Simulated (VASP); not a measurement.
# Bi2Se3 (R-3m) in VASP: further runs, part 2 of 2

VASP 6.6.1. Earlier steps stand in the parts before.

### 4 Single point, PBE

This run uses another cell than the first one, of 31.69 Å³/atom.

Input file INCAR:

```
SYSTEM = Bi2Se3
PREC = Accurate
ENCUT = 520
EDIFF = 1E-6
ISMEAR = -1
SIGMA = 0.05
LREAL = .FALSE.
LASPH = .TRUE.
NELM = 60
ALGO = Normal
ISIF = 2
LWAVE = .FALSE.
LCHARG = .FALSE.
GGA = PE
NBANDS = 32
```

Input file KPOINTS:

```
regular mesh
0
G
  8 8 8
  0 0 0
```

Input file POSCAR:

```
Bi2Se3
1.0
    2.0942065012      1.2090906872     10.4300754371
   -2.0942065012      1.2090906872     10.4300754371
    0.0000000000     -2.4181813745     10.4300754371
Bi Se
2 3
Direct
    0.6043454521      0.6043454521      0.6043454521
    0.3956545479      0.3956545479      0.3956545479
    0.7789455990      0.7789455990      0.7789455990
    0.2210544010      0.2210544010      0.2210544010
    0.0000000000      0.0000000000      0.0000000000
```

On the command line:

```sh
$ cat potpaw_PBE.64/Bi_d/POTCAR potpaw_PBE.64/Se/POTCAR > POTCAR
$ mpirun -np 1 vasp_std > vasp.out
```

Run time: 28 min. Hardware: 1 thread of AMD EPYC 7R13 (Zen 3), shared host; peak memory 1 GiB.

It converged, with:

- Free energy: -20.2369 eV
- Pressure: 0.1 GPa
- Largest force: 0.013 eV/Å
- Band gap on the k mesh: 0.71 eV

Forces on the atoms (eV/Å):
```
Bi   0.000  0.000  0.007
Bi   0.000  0.000 -0.007
Se   0.000  0.000  0.013
Se   0.000  0.000 -0.013
Se   0.000  0.000  0.000
```

Levels at points of the mesh, in eV from the valence-band top:
| k point | band 20 | band 21 | band 22 | band 23 | band 24 | band 25 | band 26 | band 27 | band 28 | band 29 |
| --- | --- | --- | --- | --- | --- | --- | --- | --- | --- | --- |
| (0.00, 0.00, 0.00) | -1.16 | -1.16 | -0.71 | -0.71 | 0.00 | 0.71 | 1.99 | 1.99 | 2.51 | 3.04 |
| (0.50, 0.00, 0.00) | -2.21 | -2.03 | -1.22 | -0.80 | -0.42 | 1.44 | 2.63 | 3.17 | 3.42 | 4.35 |
| (0.50, 0.50, 0.00) | -2.10 | -1.58 | -1.05 | -0.91 | -0.75 | 1.73 | 2.54 | 2.84 | 3.38 | 4.12 |
| (0.50, 0.50, 0.50) | -1.11 | -0.89 | -0.75 | -0.75 | -0.25 | 0.84 | 2.07 | 2.07 | 2.47 | 2.95 |

Caveat: spin-orbit coupling is left out, which moves the levels of the heavy elements.

### 5 Single point, b88 exchange, pbe correlation

This run uses another cell than the first one, of 28.38 Å³/atom.

Input file INCAR:

```
PREC = Accurate ; ENCUT = 500
EDIFF = 1E-6 ; ISMEAR = -1
SIGMA = 0.05 ; LREAL = False
LASPH = True ; NELM = 120
ALGO = Normal ; ISIF = 2
LWAVE = False ; LCHARG = False
GGA = LIBXC ; LIBXC1 = GGA_X_B88
LIBXC2 = GGA_C_PBE ; NBANDS = 32
GGA_COMPAT = False
```

Input file KPOINTS:

```
Automatic mesh
0
Gamma
  8 8 8
```

Input file POSCAR:

```
Bi2Se3
1.0
    2.0715000000      1.1959810826      9.5453333333
   -2.0715000000      1.1959810826      9.5453333333
    0.0000000000     -2.3919621653      9.5453333333
Bi Se
2 3
Direct
    0.5992000000      0.5992000000      0.5992000000
    0.4008000000      0.4008000000      0.4008000000
    0.7883000000      0.7883000000      0.7883000000
    0.2117000000      0.2117000000      0.2117000000
    0.0000000000      0.0000000000      0.0000000000
```

On the command line:

```sh
$ cat potpaw_PBE.64/Bi_d/POTCAR potpaw_PBE.64/Se/POTCAR > POTCAR
$ mpirun -np 1 vasp_std > vasp.out
```

Wall time 23 min (1 thread of Intel Xeon Platinum 8375C at 2.90GHz (Ice Lake), shared host); peak memory 0.82 GiB.

Results (log left out):

| Quantity | Value |
| --- | --- |
| Free energy | -19.4519 eV |
| Pressure | 2.4 GPa |
| Largest force | 0.168 eV/Å |
| Band gap on the k mesh | 0.21 eV |

Forces on the atoms (eV/Å):
```
Bi   0.000  0.000  0.168
Bi   0.000  0.000 -0.168
Se   0.000  0.000  0.156
Se   0.000  0.000 -0.156
Se   0.000  0.000  0.000
```

Levels at points of the mesh, in eV from the valence-band top:
```csv
k point,band 21,band 22,band 23,band 24,band 25,band 26,band 27,band 28
"(0.00, 0.00, 0.00)",-1.87,-1.21,-1.21,0.00,0.21,1.39,1.39,2.12
"(0.50, 0.00, 0.00)",-2.99,-2.15,-1.24,-0.56,0.84,1.92,2.97,3.14
"(0.50, 0.50, 0.00)",-1.89,-1.88,-1.64,-1.01,1.34,1.95,2.59,2.98
"(0.50, 0.50, 0.50)",-1.55,-1.38,-1.38,-0.45,0.62,1.70,1.70,2.05
```

Caveat: the PAW data sets were made with another functional, which shifts forces and pressure a little; spin-orbit coupling is left out, which moves the levels of the heavy elements.

### 6 Single point, b88 exchange, pbe correlation

This run uses another cell than the first one, of 28.95 Å³/atom.

Input file INCAR:

```
PREC = Accurate
ENCUT = 500
EDIFF = 1E-6
ISMEAR = -1
SIGMA = 0.05
LREAL = False
LASPH = True
NELM = 120
ALGO = Normal
ISIF = 2
LWAVE = False
LCHARG = False
GGA = LIBXC
LIBXC1 = GGA_X_B88
LIBXC2 = GGA_C_PBE
NBANDS = 32
GGA_COMPAT = False
```

Input file KPOINTS:

```
regular mesh
0
Gamma
  8 8 8
```

Changes to POSCAR since step 5:

```diff
@@ -2,5 +2,5 @@
 1.0
-    2.0715000000      1.1959810826      9.5453333333
-   -2.0715000000      1.1959810826      9.5453333333
-    0.0000000000     -2.3919621653      9.5453333333
+    2.0852189429      1.2039017179      9.6085493036
+   -2.0852189429      1.2039017179      9.6085493036
+    0.0000000000     -2.4078034360      9.6085493036
 Bi Se
```

Potentials or basis: VASP PAW PBE potentials, release 64 (Bi_d, Se).

On the command line:

```sh
$ cat potpaw_PBE.64/Bi_d/POTCAR potpaw_PBE.64/Se/POTCAR > POTCAR
$ mpirun -np 1 vasp_std > vasp.out
```

Run time: 24 min. Hardware: 1 thread of Intel Xeon Platinum 8375C at 2.90GHz (Ice Lake), shared host; peak memory 0.83 GiB.

Results (log left out):

| Quantity | Value |
| --- | --- |
| Free energy | -19.4832 eV |
| Pressure | 1.1 GPa |
| Largest force | 0.109 eV/Å |
| Band gap on the k mesh | 0.23 eV |

Forces in eV/Å, atoms in the order of the input:
```
Bi   0.000  0.000  0.109
Bi   0.000  0.000 -0.109
Se   0.000  0.000  0.003
Se   0.000  0.000 -0.003
Se   0.000  0.000  0.000
```

Levels at points of the mesh, in eV from the valence-band top:
| k point | band 20 | band 21 | band 22 | band 23 | band 24 | band 25 | band 26 | band 27 | band 28 | band 29 |
| --- | --- | --- | --- | --- | --- | --- | --- | --- | --- | --- |
| (0.00, 0.00, 0.00) | -1.80 | -1.80 | -1.15 | -1.15 | 0.00 | 0.23 | 1.41 | 1.41 | 2.13 | 2.69 |
| (0.50, 0.00, 0.00) | -2.92 | -2.90 | -2.06 | -1.17 | -0.54 | 0.86 | 1.93 | 2.97 | 3.11 | 4.08 |
| (0.50, 0.50, 0.00) | -2.49 | -1.84 | -1.81 | -1.56 | -0.97 | 1.36 | 1.97 | 2.57 | 2.96 | 3.48 |
| (0.50, 0.50, 0.50) | -1.56 | -1.53 | -1.31 | -1.31 | -0.44 | 0.64 | 1.71 | 1.71 | 2.04 | 2.37 |

Caveat: the PAW data sets were made with another functional, which shifts forces and pressure a little; spin-orbit coupling is left out, which moves the levels of the heavy elements.

### 7 Overview

| level | cell | cutoff (eV) | gap on the mesh (eV) | pressure (GPa) | largest force (eV/Å) |
| --- | --- | --- | --- | --- | --- |
| PBE | a = 10.591 Å, angles 22.8°, 5 atoms, atomic positions A | 520 | 0.64 | -0.1 | 0.01 |
| PBE | a = 10.674 Å, angles 22.6°, 5 atoms, atomic positions B | 520 | 0.69 | 0.0 | 0.01 |
| PBE | a = 10.707 Å, angles 22.6°, 5 atoms, atomic positions C | 520 | 0.71 | 0.1 | 0.01 |
| b88 exchange, pbe correlation | a = 9.840 Å, angles 24.3°, 5 atoms, atomic positions D | 500 | 0.21 | 2.4 | 0.17 |
| b88 exchange, pbe correlation | a = 9.906 Å, angles 24.3°, 5 atoms, atomic positions D | 500 | 0.23 | 1.1 | 0.11 |

Alike in all rows: task single point; potentials or basis VASP PAW PBE potentials, release 64 (Bi_d, Se); no spin polarisation; k mesh 8 × 8 × 8; smearing fermi-dirac 0.05 eV.

Caveats: spin-orbit coupling is left out, which moves the levels of the heavy elements; the PAW data sets were made with another functional, which shifts forces and pressure a little (at least some runs).

Absolute energies hang on the potentials; compare differences alone.
